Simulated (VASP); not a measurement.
## SiSeS: relaxation of the atoms with PBE+D3(BJ)

SiSeS, a slab with vacuum:

```
Si S Se
1.0
     3.37194    0.00000    0.00000
    -1.68597    2.92018    0.00000
     0.00000    0.00000   19.76300
Si S Se
1 1 1
Direct
  0.00000 0.00000 0.50385
  0.33333 0.66667 0.56990
  0.66667 0.33333 0.43010
```

* Program: VASP 6.6.1
* Task: relaxation of the atoms
* Functional: PBE
* Dispersion: D3(BJ)
* Potentials or basis: VASP PAW PBE potentials, release 64 (Si, S, Se)
* Cutoff: 450 eV
* k mesh: 9 × 9 × 1
* Occupations: gaussian, width 0.05 eV
* Spin: no spin polarisation
* Dipole correction: yes
* Further INCAR settings: ALGO = Normal; EDIFF = 1e-07; NELMDL = -8; IBRION = 2; EDIFFG = -0.04; NSW = 60

- Energy gained by relaxing: 0.0 meV/atom
- Ionic steps: 2
- Largest force after relaxing: 0.030 eV/Å
- Band gap on the k mesh: 0.70 eV (least direct gap 1.47 eV)
- Dispersion energy per atom: -0.266 eV

Forces on the atoms (eV/Å):
```
Si   0.000  0.000 -0.030
S    0.000  0.000  0.012
Se   0.000  0.000  0.018
```

Final structure:
```cif
data_structure
_symmetry_space_group_name_H-M 'P 1'
_symmetry_Int_Tables_number 1
_cell_length_a 3.3719
_cell_length_b 3.3719
_cell_length_c 19.7630
_cell_angle_alpha 90.000
_cell_angle_beta 90.000
_cell_angle_gamma 120.000
_cell_volume 194.60
loop_
_atom_site_label
_atom_site_type_symbol
_atom_site_fract_x
_atom_site_fract_y
_atom_site_fract_z
_atom_site_occupancy
Si1 Si 0.00000 0.00000 0.50397 1
S1 S 0.33333 0.66667 0.56982 1
Se1 Se 0.66667 0.33333 0.43005 1
```

Levels at points of the mesh, in eV from the valence-band top:
| k point | band 5 | band 6 | band 7 | band 8 | band 9 | band 10 | band 11 | band 12 |
| --- | --- | --- | --- | --- | --- | --- | --- | --- |
| (0.00, 0.00, 0.00) | -1.28 | -1.28 | -0.02 | -0.02 | 2.74 | 3.96 | 4.54 | 4.54 |

Run time: 47 s on 1 thread of Intel(R) Xeon(R) Platinum 8375C CPU @ 2.90GHz (Ice Lake), on a shared host, peak memory 0.29 GiB.
